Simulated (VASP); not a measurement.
Here is a VASP 6.6.1 calculation.

The input INCAR:

```
SYSTEM = Ba
  PREC = Accurate
  ENCUT = 520
  EDIFF = 1E-6
  ISMEAR = 0
  SIGMA = 0.1
  LREAL = .FALSE.
  LASPH = .TRUE.
  NELM = 80
  ALGO = Normal
  ISIF = 2
  LWAVE = .FALSE.
  LCHARG = .FALSE.
  GGA = PE
  NBANDS = 28
```

Contents of KPOINTS:

```
regular mesh
0
G
  6 6 2
  0 0 0
```

POSCAR

```
Ba
1.0
    4.9162652567      0.0000000000      0.0000000000
   -2.4581326283      4.2576106040      0.0000000000
    0.0000000000      0.0000000000     13.3898281381
Ba
4
Direct
    0.0000000000      0.0000000000      0.2500000000
    0.0000000000      0.0000000000      0.7500000000
    0.3333333333      0.6666666667      0.7500000000
    0.6666666667      0.3333333333      0.2500000000
```

Potentials or basis: VASP PAW PBE potentials, release 64 (Ba_sv).

Launch:

```console
$ cat potpaw_PBE.64/Ba_sv/POTCAR > POTCAR
$ mpirun -np 1 vasp_std > vasp.out
```

(1) Estimate the band gap on the k mesh.

(2) Estimate the pressure.

Results:

(1) zero (bands 20 and 21 overlap by 0.40 eV).

(2) 7.4 GPa.

Caveat: the stress differs along the axes, from -1 to 12 GPa; spin-orbit coupling is left out, which moves the levels of the heavy elements.

Cost: the PBE single point behind this (4 atoms in its input) took 4.2 min of wall time on one MPI rank of Intel Xeon 8259CL. The host was shared with other jobs.
